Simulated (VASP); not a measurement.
Write the native input for VASP 6.6.1 that does the following.

| Quantity | Value |
| --- | --- |
| Task | relaxation of cell and atoms |
| Functional | PBE |
| Potentials or basis | VASP PAW PBE potentials, release 64 (Si, Br) |
| Cutoff | 600 eV |
| k mesh | 6 × 6 × 2 |
| Occupations | gaussian, width 0.1 eV |
| Spin | no spin polarisation |
| Dipole correction | no |
| Further INCAR settings | ALGO = Normal; EDIFF = 1e-07; IBRION = 2; EDIFFG = -0.04; NSW = 90; ISIF = 3 |

The structure of Si2Br3 lies in POSCAR:

```
Si2Br3
1.0
    4.5267759300      0.0000000000      0.0000000000
   -2.2633879600      3.9203029500      0.0000000000
    0.0000000000      0.0000000000      8.0397143700
Si Br
2 3
Direct
    0.3333333300      0.6666666700      0.4326587900
    0.6666666700      0.3333333300      0.5673412100
    0.5000000000      0.0000000000      0.0000000000
    0.0000000000      0.5000000000      0.0000000000
    0.5000000000      0.5000000000      0.0000000000
```

The cell was generated, and may not be a known phase.

The input as run:

INCAR

```
SYSTEM = Si2Br3
PREC     = Accurate       ! precision mode
ENCUT    = 600            ! plane-wave cutoff, eV
EDIFF    = 1E-7           ! SCF threshold, eV
ISMEAR   = 0              ! smearing method
SIGMA    = 0.1            ! smearing width, eV
LREAL    = .False.        ! projectors in reciprocal space
LASPH    = .True.         ! aspherical terms in the spheres
NELM     = 100            ! most SCF steps
ALGO     = Normal         ! electronic algorithm
ISIF     = 3              ! what is computed and relaxed
LWAVE    = .False.        ! write WAVECAR
LCHARG   = .False.        ! write CHGCAR
GGA      = PE             ! functional
IBRION   = 2              ! ionic algorithm
NSW      = 90             ! ionic steps
EDIFFG   = -0.04          ! ionic threshold
```

KPOINTS

```
regular mesh
0
Gamma
  6 6 2
  0 0 0
```

Potentials or basis: VASP PAW PBE potentials, release 64 (Si, Br).

The run is started by

```sh
$ cat potpaw_PBE.64/Si/POTCAR potpaw_PBE.64/Br/POTCAR > POTCAR
$ mpirun -np 1 vasp_std > vasp.out
```

It gave:

The relaxed volume is 34.95 Å³/atom and the relaxed cell is a = 7.316 Å, b = 7.316 Å, c = 3.770 Å, α = 90.00°, β = 90.00°, γ = 120.00°. The space group after relaxing (to 0.1 Å) is P6/mmm (No. 191) and the energy gained by relaxing is 2131.6 meV/atom. The ionic steps are 49 and the pressure after relaxing is -0.1 GPa. The largest force after relaxing is 0.010 eV/Å and the band gap on the k mesh is zero (an odd number of electrons rules out a gap without spin polarisation).

Caveat: the k points lie up to 0.83 Å⁻¹ apart in the final cell, too coarse for converged energies and pressures of a metal; the volume moved by over 15 % at a fixed basis, so the end points are rough; an odd number of electrons without spin polarisation forces a metal; a magnetic or distorted state may lie lower.

Wall time 24 min on 1 thread of Intel(R) Xeon(R) Platinum 8488C (Sapphire Rapids), with other jobs on the host, peak memory 0.31 GiB.
